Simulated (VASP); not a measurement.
Set up this calculation in VASP 6.6.1, as the native input.

| Quantity | Value |
| --- | --- |
| Task | single point |
| Functional | PBE |
| Potentials or basis | VASP PAW PBE potentials, release 64 (Sb, Ga_d) |
| Cutoff | 520 eV |
| k mesh | 12 × 12 × 10 |
| Occupations | gaussian, width 0.1 eV |
| Spin | no spin polarisation |
| Dipole correction | no |
| Further INCAR settings | ALGO = Fast; EDIFF = 1e-06; NBANDS = 22 |

The structure of Ga2Sb lies in POSCAR:

```
Ga2Sb
1.0
    4.8781417219      0.0000000000      0.0000000000
   -2.4390708609      4.2245946544      0.0000000000
    0.0000000000      0.0000000000      3.2948002038
Sb Ga
1 2
Direct
    0.0000000000      0.0000000000      0.0000000000
    0.3333333333      0.6666666667      0.5000000000
    0.6666666667      0.3333333333      0.5000000000
```

These files were run (other wordings do the same):

INCAR

```
SYSTEM = Ga2Sb
  PREC = Accurate
  ENCUT = 520
  EDIFF = 1E-6
  ISMEAR = 0
  SIGMA = 0.1
  LREAL = .False.
  LASPH = .True.
  NELM = 80
  ALGO = Fast
  ISIF = 2
  LWAVE = .False.
  LCHARG = .False.
  GGA = PE
  NBANDS = 22
```

KPOINTS

```
regular mesh
0
Gamma
  12 12 10
  0 0 0
```

Potentials or basis: VASP PAW PBE potentials, release 64 (Sb, Ga_d).

Run with:

```bash
$ cat potpaw_PBE.64/Sb/POTCAR potpaw_PBE.64/Ga_d/POTCAR > POTCAR
$ mpirun -np 1 vasp_std > vasp.out
```

Results of the run:

```
Pressure               : 0.0 GPa
Band gap on the k mesh : zero (an odd number of electrons rules out a gap without spin polarisation)
```

Caveat: spin-orbit coupling is left out, which moves the levels of the heavy elements.

Run time: 55 s on 1 thread of Intel(R) Xeon(R) 6975P-C (Granite Rapids), on a shared host, peak memory 0.29 GiB.
